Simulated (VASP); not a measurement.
Crystal: NaPt2BrO2.

```xyz
6
Lattice="3.8930 0.0000 0.0000 0.0000 3.8930 0.0000 0.0000 0.0000 6.6876" Properties=species:S:1:pos:R:3 pbc="T T T"
Na    0.0000    0.0000    3.3438
Pt    1.9465    1.9465    4.9461
Pt    1.9465    1.9465    1.7415
Br    0.0000    0.0000    0.0000
O     0.0000    1.9465    3.3438
O     1.9465    0.0000    3.3438
```

The cell was generated, and may not be a known phase.

```yaml
Program: VASP 6.6.1
Task: relaxation of cell and atoms
Functional: PBE
Potentials_or_basis: VASP PAW PBE potentials, release 64 (Na_pv, Pt, Br, O)
Cutoff: 600 eV
k_mesh: 3 × 3 × 2
Occupations: gaussian, width 0.15 eV
Spin: no spin polarisation
```

At the start: pressure -3.0 GPa; volume 16.89 Å³/atom.

Problem. Where does the relaxation end?

Solution. Over 10 steps the energy falls by 349.2 meV/atom and the volume is 15.09 Å³/atom (-10.7 %); space group P4/mmm (No. 123, to 0.1 Å) before and after.

The path:
| step | energy change (eV) | largest force (eV/Å) | pressure (GPa) | volume (Å³) |
| --- | --- | --- | --- | --- |
| 1 | 0.0000 | 1.7126 | -2.98 | 101.35 |
| 2 | -1.3891 | 0.7281 | -1.45 | 96.30 |
| 3 | -1.6414 | 2.8738 | 4.98 | 91.88 |
| 4 | -1.7120 | 0.9035 | 1.36 | 93.74 |
| 5 | -1.7225 | 1.2905 | 2.06 | 93.31 |
| 6 | -1.9171 | 0.7404 | -2.77 | 95.54 |
| 7 | -1.9457 | 0.4769 | -4.75 | 96.78 |
| 8 | -2.0599 | 0.2202 | -2.26 | 92.80 |
| 9 | -2.0614 | 0.1463 | -1.83 | 92.32 |
| 10 | -2.0949 | 0.0150 | -0.46 | 90.55 |

Final structure:
```xyz
6
Lattice="4.1486 0.0000 0.0000 0.0000 4.1486 0.0000 0.0000 0.0000 5.2614" Properties=species:S:1:pos:R:3 pbc="T T T"
Na    4.1486    0.0000    2.6307
Pt    2.0743    2.0743    3.9364
Pt    2.0743    2.0743    1.3249
Br    4.1486    0.0000    0.0000
O     4.1486    2.0743    2.6307
O     2.0743    0.0000    2.6307
```

Caveat: the k points lie up to 0.60 Å⁻¹ apart in the final cell, too coarse for converged energies and pressures of a metal; a cell axis changed by over 15 % at a fixed basis, so the end point is rough.

Timing: the PBE cell relaxation behind this (6 atoms in its input) took 3.6 min (wall time) on one MPI rank of Intel Xeon 8481C. The command was `mpirun -np 1 vasp_std > vasp.out`. The host was shared, so the time is rough.
